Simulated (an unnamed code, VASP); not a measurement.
# Al3InSb4 in VASP and in the unnamed code

Contents of INCAR:

```
PREC = Accurate
ENCUT = 500
EDIFF = 1E-7
ISMEAR = 0
SIGMA = 0.02
LREAL = False
LASPH = True
NELM = 120
ALGO = Normal
ISIF = 3
LWAVE = False
LCHARG = False
GGA = PE
IBRION = 2
NSW = 100
EDIFFG = -0.01
GGA_COMPAT = False
NELMIN = 4
```

The input KPOINTS:

```
regular mesh
0
Gamma
  6 6 4
```

The input POSCAR:

```
Al3InSb4
1.0
    4.4916247312      0.0000000000      0.0000000000
    0.0000000000      4.4916247312      0.0000000000
    0.0000000000      0.0000000000     12.5203496698
Al In Sb
3 1 4
Direct
    0.5000000000      0.5000000000      0.2575753331
    0.0000000000      0.0000000000      0.5000000000
    0.5000000000      0.5000000000      0.7424246669
    0.0000000000      0.0000000000      0.0000000000
    0.5000000000      0.0000000000      0.6212077372
    0.0000000000      0.5000000000      0.8619590923
    0.5000000000      0.0000000000      0.1380409077
    0.0000000000      0.5000000000      0.3787922628
```

Input for the unnamed code:

```yaml
crystal:
  lattice:
    - [4.4916247312, 0.0, 0.0]
    - [0.0, 4.4916247312, 0.0]
    - [0.0, 0.0, 12.5203496698]
  atoms:
    - { symbol: Al, position: [0.5, 0.5, 0.2575753331] }
    - { symbol: Al, position: [0.0, 0.0, 0.5] }
    - { symbol: Al, position: [0.5, 0.5, 0.7424246669] }
    - { symbol: In, position: [0.0, 0.0, 0.0] }
    - { symbol: Sb, position: [0.5, 0.0, 0.6212077372] }
    - { symbol: Sb, position: [0.0, 0.5, 0.8619590923] }
    - { symbol: Sb, position: [0.5, 0.0, 0.1380409077] }
    - { symbol: Sb, position: [0.0, 0.5, 0.3787922628] }
basis:
  ecutwfc: 420
kpoints:
  mp_grid: { grid: [6, 6, 4] }
hamiltonian:
  xc: pbe
scf:
  occupations: { method: gaussian, width: 0.02 }
output:
  forces: true
  stress: true
  eigenvalues: true
  write_density: true
  write_potential: true
  elf: true
  volumetric_format: npy
relax:
  adjacent_minimum: "off"
  f_tol: 0.01
  max_steps: 80
  cell: { stress_tol: 0.05 }
```

Alike in both runs: task relaxation of cell and atoms; functional PBE; k mesh 6 × 6 × 4; occupations gaussian, width 0.02 eV; no spin polarisation.

```csv
,VASP,unnamed code
version,VASP 6.6.1,unnamed code
potentials or method,"VASP PAW PBE potentials, release 64 (Al, In_d, Sb)","scalar-relativistic, plane waves, PAW"
plane-wave cutoff (eV),500,420
valence electrons in the cell,42,82
```

```csv
,VASP,unnamed code,unnamed code less VASP
"gap on the k mesh at the Fermi level, each at its own relaxed structure (eV)",0.71,0.72,+0.012
relaxed volume (Å³/atom),31.68,31.61,-0.075
relaxed length of the cell vector where the two differ most in proportion (Å),4.476,4.473,-0.0038
```

VASP's potentials hold 42 valence electrons a cell and the unnamed code's 82, so a difference there can come from the potentials and not from the codes.

Spin-orbit coupling is off throughout.

Time and hardware:

- unnamed code: 172 s of wall time on 1 thread of an Arm Neoverse V2, started by `dft run input.yaml --threads 1 --pin off --max-ram 2560MiB --backend cpu --events-out ev --progress --plain --runs-dir out`.

Each time is that of a single run on a shared host, so it is rough. The unnamed code's time covers its whole relaxation, of 5 steps. The unnamed code was a development build.
